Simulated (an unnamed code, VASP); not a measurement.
**One calculation of ZrGa2S2, two programs**

```
Zr Ga S
1.0
     4.55619    0.00000    0.00000
     0.00000    4.55619    0.00000
     0.00000    0.00000    5.41916
Zr Ga S
1 2 2
Cartesian
  2.2781 2.2781 2.9869
  2.2781 0.0000 4.9701
  0.0000 2.2781 4.9701
  2.2781 0.0000 1.9024
  0.0000 2.2781 1.9024
```

Alike in both runs: functional PBE; k mesh 4 × 4 × 4; occupations gaussian, width 0.1 eV; no spin polarisation.

The unnamed code relaxed the structure, and its values are those at the end. VASP's run is a single point on that final structure, the one shown.

|  | VASP | unnamed code |
| --- | --- | --- |
| version | VASP 6.6.1 | unnamed code |
| potentials or method | VASP PAW PBE potentials, release 64 (Zr_sv, Ga_d, S) | scalar-relativistic, plane waves, PAW |
| plane-wave cutoff (eV) | 520 | 420 |
| valence electrons in the cell | 50 | 50 |

```tsv
	VASP	unnamed code	unnamed code less VASP
gap on the k mesh at the Fermi level (eV)	none	none	-
pressure (GPa)	-0.1	-0.1	-0.01
rms of the force components (eV/Å)	0.009	0.006	-0.0023
```

A gap of «none» marks a metal or a gap that the smearing closes.

Run times:

|  | unnamed code | VASP |
| --- | --- | --- |
| wall time | 94 s | not given |
| run on | 1 thread | 1 core |
| processor | Arm Neoverse V2 | AMD EPYC 9R45 (Zen 5) |
| launch command | `dft run input.yaml --threads 1 --pin off --max-ram 2560MiB --backend cpu --events-out ev --progress --plain --runs-dir out` | `mpirun -np 1 vasp_std > vasp.out` |

Each run was timed once on a host shared with other jobs, which can slow it. The unnamed code's time covers its whole relaxation, of 14 steps. The unnamed code was a development build. These times show the scale of the cost.
